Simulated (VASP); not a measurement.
A run of VASP 6.6.1 is set up as follows.

The input INCAR:

```
SYSTEM = TiAl14N16
PREC = Accurate ; ENCUT = 520
EDIFF = 1E-6 ; ISMEAR = -1
SIGMA = 0.01 ; LREAL = Auto
LASPH = .True. ; NELM = 120
ALGO = Normal ; ISIF = 2
LWAVE = .False. ; LCHARG = .False.
NBANDS = 88 ; NELECT = 136.0
GGA_COMPAT = .False.
```

Contents of KPOINTS:

```
Automatic mesh
0
Gamma
  1 1 1
  0.25 0.25 0.25
```

File POSCAR:

```
TiAl14N16
1.0
    6.2595139100      0.0000000600      0.0000000000
   -3.1297570100      5.4208980300      0.0000000000
    0.0000000000      0.0000000000     10.0348065900
Ti N Al
1 16 14
Direct
    0.1906893100      0.1929789200      0.3399945800
    0.3772949600      0.1426680100      0.4581128500
    0.1429992600      0.3563862400      0.1823919100
    0.3300925100      0.1745517800      0.9372097300
    0.1719001900      0.3338333500      0.7083252600
    0.3474744600      0.6509053300      0.4292840600
    0.1495546600      0.8567689100      0.1982834300
    0.3272727700      0.6829605300      0.9431751500
    0.1731341600      0.8278437800      0.6907123100
    0.8590348200      0.1475841600      0.4221665300
    0.6477381500      0.3463534800      0.1888700000
    0.8220552700      0.1730899400      0.9426850700
    0.6818837200      0.3340757500      0.6896170600
    0.8500111300      0.6609609300      0.4407759600
    0.6534384500      0.8377546400      0.1843446200
    0.8296878900      0.6767954400      0.9386659200
    0.6720794900      0.8324202700      0.6896898800
    0.3370631800      0.1705812100      0.7419266200
    0.1632987600      0.3424297700      0.9952087400
    0.3200833500      0.6892444400      0.2474686900
    0.1849511700      0.8044566100      0.5024132200
    0.3337534800      0.6605604900      0.7520133000
    0.1637085700      0.8522164000      1.0093168700
    0.7947275600      0.1722682900      0.2372318500
    0.7094868200      0.3246834200      0.4992530800
    0.8454929500      0.1697776900      0.7521192500
    0.6554799800      0.3407335500      1.0042813000
    0.8163473700      0.6647842300      0.2480907400
    0.6701826900      0.8173102200      0.4967452400
    0.8398924500      0.6680377900      0.7493540300
    0.6600477000      0.8396115900      0.9981762900
```

Potentials or basis: VASP PAW LDA potentials, release 64 (Ti_sv, N, Al).

The run is started by

```console
$ cat potpaw_LDA.64/Ti_sv/POTCAR potpaw_LDA.64/N/POTCAR potpaw_LDA.64/Al/POTCAR > POTCAR
$ mpirun -np 1 vasp_std > vasp.out
```

**Question.** Predict the largest force.

**Answer.** 0.353 eV/Å.

Forces in eV/Å, atoms in the order of the input:
```
Ti  -0.250 -0.118 -0.125
N    0.138 -0.073  0.010
N   -0.192  0.001  0.157
N    0.191 -0.105  0.079
N   -0.246  0.142  0.209
N    0.163  0.215 -0.032
N   -0.260 -0.014 -0.070
N    0.203 -0.112 -0.018
N   -0.144  0.083  0.020
N    0.193 -0.222 -0.043
N    0.075  0.208 -0.130
N    0.190 -0.111 -0.026
N   -0.104  0.089  0.022
N    0.102 -0.036 -0.181
N   -0.135  0.100  0.042
N    0.143 -0.093  0.057
N   -0.164  0.098 -0.119
Al   0.111 -0.076  0.005
Al  -0.113  0.066  0.050
Al   0.167 -0.129 -0.015
Al  -0.086  0.157  0.030
Al   0.076 -0.099 -0.012
Al  -0.106  0.093 -0.038
Al   0.209 -0.049  0.006
Al  -0.242 -0.057  0.003
Al   0.121 -0.014 -0.017
Al  -0.140  0.041 -0.018
Al   0.073  0.008  0.081
Al   0.006  0.025  0.021
Al   0.144 -0.084  0.006
Al  -0.124  0.065  0.044
```

Caveat: the k points lie up to 0.58 Å⁻¹ apart; the cell carries a net charge on a neutralising background, which shifts energy and pressure.

Cost: the LDA single point behind this (31 atoms in its input) took 11 min (wall time) on one MPI rank of AMD EPYC 7R13. The host was shared, so the time is rough.
